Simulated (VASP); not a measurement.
Runs of VASP 6.6.1 on Pb. The structure is that of space group P6_3/mmc (No. 194), or close to it. The cells are those of the table. This isn't the form of Pb at room conditions, which is fcc.

| task | cell | cutoff (eV) | gap on the mesh (eV) | pressure (GPa) | largest force (eV/Å) |
| --- | --- | --- | --- | --- | --- |
| single point | a = 3.480, b = 3.450, c = 5.591 Å, angles 89.6, 88.8, 119.1°, 2 atoms | 520 | none | 0.9 | 0.01 |
| single point | a = 3.480, b = 3.465, c = 5.590 Å, angles 89.8, 89.4, 119.6°, 2 atoms | 520 | none | 0.8 | - |
| electric field gradients | a = 3.480, b = 3.510, c = 5.591 Å, angles 90.4, 91.1, 120.9°, 2 atoms | 520 | none | 0.9 | 0.01 |
| single point | a = 3.548, b = 3.548, c = 5.700 Å, angles 90.0, 90.0, 120.0°, 2 atoms | 500 | none | (a) | - |

Alike in all rows: level PBEsol; potentials or basis VASP PAW PBE potentials, release 64 (Pb_d); no spin polarisation; k mesh 12 × 12 × 7; smearing fermi-dirac 0.05 eV.

Task: Estimate the missing entries.

Result: (a) -1.7.

Caveats: the PAW data sets were made with another functional, which shifts forces and pressure a little; spin-orbit coupling is left out, which moves the levels of the heavy elements.

A k mesh can miss the band edges, and the runs leave out spin-orbit coupling on Pb.

A gap of «none» marks levels without a gap at the run's occupations.

Run times: 4 timed runs behind this (inputs of 2 atoms) took 88 s to 13 min of wall time each, on one MPI rank of Intel Xeon 8481C. Launch command: `mpirun -np 1 vasp_std > vasp.out`. The hosts were shared with other jobs, which can slow a run.
